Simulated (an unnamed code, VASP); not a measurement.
# Si: VASP beside the unnamed code

File INCAR:

```
SYSTEM = Si
PREC = Accurate
ENCUT = 520
EDIFF = 1E-6
ISMEAR = 0
SIGMA = 0.15
LREAL = .False.
LASPH = .True.
NELM = 80
ALGO = Normal
ISIF = 2
LWAVE = .False.
LCHARG = .False.
GGA = CA
NBANDS = 16
```

File KPOINTS:

```
Automatic mesh
0
Gamma
  14 14 14
  0 0 0
```

POSCAR

```
Si
1.0
    0.0992757846      2.6473542551      4.5885893296
    2.4320087322      0.0912003275      4.5885893296
    2.5312845168      2.7385545826      0.0000000000
Si
4
Direct
    0.7297169282      0.2702830718      0.7297169282
    0.2702830718      0.7297169282      0.2702830718
    0.7744251954      0.7744251954      0.2255748046
    0.2255748046      0.2255748046      0.7744251954
```

Input for the unnamed code:

```yaml
crystal:
  lattice:
    - [0.0992757846, 2.6473542551, 4.5885893296]
    - [2.4320087322, 0.0912003275, 4.5885893296]
    - [2.5312845168, 2.7385545826, 0.0]
  atoms:
    - { symbol: Si, position: [0.7297169282, 0.2702830718, 0.7297169282] }
    - { symbol: Si, position: [0.2702830718, 0.7297169282, 0.2702830718] }
    - { symbol: Si, position: [0.7744251954, 0.7744251954, 0.2255748046] }
    - { symbol: Si, position: [0.2255748046, 0.2255748046, 0.7744251954] }
basis:
  ecutwfc: 420
kpoints:
  mp_grid: { grid: [14, 14, 14] }
hamiltonian:
  xc: lda
scf:
  occupations: { method: gaussian, width: 0.15 }
output:
  forces: true
  stress: true
  eigenvalues: true
  write_density: true
  write_potential: true
  elf: true
  volumetric_format: npy
```

Change from the starting cell: strain +0.0750 x Voigt [0, 0, 0, 0, 0, 1], atoms carried along.

Alike in both runs: task single point; functional LDA; k mesh 14 × 14 × 14; occupations gaussian, width 0.15 eV; no spin polarisation.

|  | VASP | unnamed code |
| --- | --- | --- |
| version | VASP 6.6.1 | unnamed code |
| potentials or method | VASP PAW LDA potentials, release 64 (Si) | scalar-relativistic, plane waves, PAW |
| plane-wave cutoff (eV) | 520 | 420 |
| valence electrons in the cell | 16 | 16 |

The unnamed code gave:

```
gap on the k mesh at the Fermi level (eV)                     : none
pressure (GPa)                                                : 0.0
traceless stress, the component that is largest in VASP (GPa) : -5.83
rms of the force components (eV/Å)                            : 0.009
```

**Question.** Estimate VASP's values.

**Answer.** gap on the k mesh at the Fermi level (eV): none; pressure (GPa): 0.1; traceless stress, the component that is largest in VASP (GPa): -5.84; rms of the force components (eV/Å): 0.010.

LDA's correlation is that of Perdew and Zunger in VASP and of Perdew and Wang (1992) in the unnamed code. Atom by atom the forces differ by 0.001 eV/Å (rms over components). A gap of «none» marks a metal or a gap that the smearing closes.

How long it took:

- unnamed code: 40 s of wall time on 1 thread of an Intel Xeon Platinum 8259CL (Skylake/Cascade Lake), started by `dft run input.yaml --threads 1 --pin off --max-ram 2560MiB --backend cpu --events-out ev --progress --plain --runs-dir out`.

Each time is that of a single run on a shared host, so it is rough. A run may also have computed things that aren't shown. The unnamed code was a development build. These times show the scale of the cost.
